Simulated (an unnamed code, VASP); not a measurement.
## Two plane-wave programs on Al2BP3

```
CELL_PARAMETERS angstrom
3.66976 0.00000 0.00000
-1.83488 3.17810 0.00000
0.00000 0.00000 9.17267
ATOMIC_POSITIONS crystal
Al 0.33333 0.66667 0.68013
Al 0.66667 0.33333 0.32228
B 0.00000 0.00000 0.00628
P 0.33333 0.66667 0.93970
P 0.66667 0.33333 0.57993
P 0.00000 0.00000 0.22168
```

Alike in both runs: functional PBE; k mesh 6 × 6 × 2; occupations gaussian, width 0.1 eV; no spin polarisation.

The unnamed code relaxed the structure, and its values are those at the end. VASP's run is a single point on that final structure, the one shown.

```csv
,VASP,unnamed code
version,VASP 6.6.1,unnamed code
potentials or method,"VASP PAW PBE potentials, release 64 (Al, B, P)","scalar-relativistic, plane waves, PAW"
plane-wave cutoff (eV),520,420
valence electrons in the cell,24,24
```

```csv
,VASP,unnamed code,unnamed code less VASP
gap on the k mesh at the Fermi level (eV),1.07,1.07,+0.002
least direct gap on the mesh (eV),1.18,1.18,+0.001
pressure (GPa),0.0,0.1,+0.12
rms of the force components (eV/Å),0.011,0.009,-0.0016
```

How long it took:

- unnamed code: 15 s of wall time on 1 thread of an Arm Neoverse V2, started by `dft run input.yaml --threads 1 --pin off --max-ram 2560MiB --backend cpu --events-out ev --progress --plain --runs-dir out`.

Each time is that of a single run on a shared host, so it is rough. The unnamed code's time covers its whole relaxation, of 6 steps. The unnamed code was a development build.
